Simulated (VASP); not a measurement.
## HfB3Ir: single point with PBE

Crystal: HfB3Ir.

```xyz
5
Lattice="4.1901 0.0000 0.0000 -2.0951 3.6287 0.0000 0.0000 0.0000 5.2492" Properties=species:S:1:pos:R:3 pbc="T T T"
Hf    0.0000    0.0000    2.6246
B     0.8314    1.9391    0.0000
B     0.0000    3.3792    0.0000
B    -0.8314    1.9391    0.0000
Ir    0.0000    0.0000    0.0000
```

The cell was generated, and may not be a known phase.

```yaml
Program: VASP 6.6.1
Task: single point
Functional: PBE
Potentials_or_basis: VASP PAW PBE potentials, release 64 (Hf_pv, B, Ir)
Cutoff: 500 eV
k_mesh: 6 × 6 × 4
Occupations: gaussian, width 0.1 eV
Spin: collinear spin
Starting_moments: "[0.0, 0.0, 0.0, 0.0, 1.0] μB"
```

| Quantity | Value |
| --- | --- |
| Pressure | -0.1 GPa |
| Largest force | 0.020 eV/Å |
| Band gap on the k mesh | zero (filled and empty bands overlap) |
| Net moment | -0.02 μB per cell |
| Valence electrons inside the program's atomic spheres | Hf 7.91; B 1.88; Ir 9.20 |

Forces on the atoms (eV/Å):
```
Hf   0.000  0.000  0.000
B   -0.017  0.010  0.000
B    0.000 -0.020  0.000
B    0.017  0.010  0.000
Ir   0.000  0.000  0.000
```

Stress tensor (GPa, compression positive):
```
 0.27  0.00  0.00
 0.00  0.27  0.00
 0.00  0.00 -0.89
```

Levels at points of the mesh, in eV from the Fermi level:
Spin up:
| k point | band 10 | band 11 | band 12 | band 13 | band 14 | band 15 | band 16 | band 17 | band 18 | band 19 |
| --- | --- | --- | --- | --- | --- | --- | --- | --- | --- | --- |
| (0.00, 0.00, 0.00) | -4.04 | -4.04 | -2.41 | -2.41 | -2.29 | 0.69 | 0.69 | 2.72 | 2.72 | 3.73 |
| (0.50, 0.00, 0.00) | -4.41 | -3.45 | -1.27 | -1.14 | -0.81 | 1.49 | 1.60 | 2.09 | 2.26 | 2.53 |
| (0.00, 0.00, 0.50) | -3.52 | -3.44 | -2.67 | -2.67 | -0.73 | 0.23 | 0.23 | 1.71 | 1.85 | 1.85 |
| (0.50, 0.00, 0.50) | -3.62 | -3.24 | -3.07 | -1.36 | -0.28 | 0.33 | 1.06 | 1.69 | 2.01 | 2.11 |
Spin down:
| k point | band 12 | band 13 | band 14 | band 15 | band 16 | band 17 |
| --- | --- | --- | --- | --- | --- | --- |
| (0.00, 0.00, 0.00) | -2.41 | -2.41 | -2.31 | 0.67 | 0.67 | 2.71 |
| (0.50, 0.00, 0.00) | -1.27 | -1.14 | -0.83 | 1.49 | 1.58 | 2.08 |
| (0.00, 0.00, 0.50) | -2.67 | -2.67 | -0.74 | 0.22 | 0.22 | 1.71 |
| (0.50, 0.00, 0.50) | -3.07 | -1.36 | -0.29 | 0.32 | 1.06 | 1.69 |

Run time: 77 s on 1 thread of Intel(R) Xeon(R) Processor (Emerald Rapids) (shared host), peak memory 0.27 GiB.

Caveat: spin-orbit coupling is left out, which moves the levels of the heavy elements.
